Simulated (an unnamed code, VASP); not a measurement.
One calculation of SnSe, two programs

The input INCAR:

```
ALGO     = Normal         # electronic algorithm
EDIFF    = 1E-6           # SCF threshold, eV
EDIFFG   = -0.01          # ionic threshold
ENCUT    = 520            # plane-wave cutoff, eV
GGA      = PE             # functional
IBRION   = 2              # ionic algorithm
ISIF     = 2              # what is computed and relaxed
ISMEAR   = 0              # smearing method
KPAR     = 2            
LASPH    = True           # aspherical terms in the spheres
LCHARG   = False          # write CHGCAR
LREAL    = False          # projectors in reciprocal space
LWAVE    = False          # write WAVECAR
NELM     = 60             # most SCF steps
NSW      = 80             # ionic steps
PREC     = Accurate       # precision mode
SIGMA    = 0.01           # smearing width, eV
```

The input KPOINTS:

```
k-points
0
Gamma
  2 4 4
```

File POSCAR:

```
SnSe
1.0
   11.4200000000      0.0000000000      0.0000000000
    0.0000000000      4.1900000000      0.0000000000
    0.0000000000      0.0000000000      4.4600000000
Sn Se
4 4
Direct
    0.1230000000      0.2500000000      0.0910000000
    0.3770000000      0.7500000000      0.5910000000
    0.6230000000      0.2500000000      0.4090000000
    0.8770000000      0.7500000000      0.9090000000
    0.3570000000      0.2500000000      0.0160000000
    0.1430000000      0.7500000000      0.5160000000
    0.8570000000      0.2500000000      0.4840000000
    0.6430000000      0.7500000000      0.9840000000
```

Input for the unnamed code:

```yaml
crystal:
  lattice:
    - [11.42, 0.0, 0.0]
    - [0.0, 4.19, 0.0]
    - [0.0, 0.0, 4.46]
  atoms:
    - { symbol: Sn, position: [0.123, 0.25, 0.091] }
    - { symbol: Sn, position: [0.377, 0.75, 0.591] }
    - { symbol: Sn, position: [0.623, 0.25, 0.409] }
    - { symbol: Sn, position: [0.877, 0.75, 0.909] }
    - { symbol: Se, position: [0.357, 0.25, 0.016] }
    - { symbol: Se, position: [0.143, 0.75, 0.516] }
    - { symbol: Se, position: [0.857, 0.25, 0.48400000000000004] }
    - { symbol: Se, position: [0.643, 0.75, 0.9839999999999999] }
kpoints:
  mp_grid:
    grid: [2, 4, 4]
hamiltonian:
  xc: pbe
scf:
  occupations:
    method: fixed
relax:
  f_tol: 0.01
output:
  write_density: true
  write_potential: true
  volumetric_format: npy
  elf: true
```

Alike in both runs: task relaxation of the atoms; functional PBE; k mesh 2 × 4 × 4; no spin polarisation.

|  | VASP | unnamed code |
| --- | --- | --- |
| version | VASP 6.6.1 | unnamed code |
| potentials or method | VASP PAW PBE potentials, release 64 (Sn_d, Se), cutoff 520 eV | plane waves, PAW |
| occupations | gaussian, width 0.01 eV | fixed |
| valence electrons in the cell | 80 | 120 |

The unnamed code gave:

| Quantity | Value |
| --- | --- |
| gap on the k mesh at the Fermi level, each at its own relaxed structure (eV) | 1.03 |

Question: Estimate VASP's values.

Answer: gap on the k mesh at the Fermi level, each at its own relaxed structure (eV): 1.00.

VASP's potentials hold 80 valence electrons a cell and the unnamed code's 120, so a difference there can come from the potentials and not from the codes.
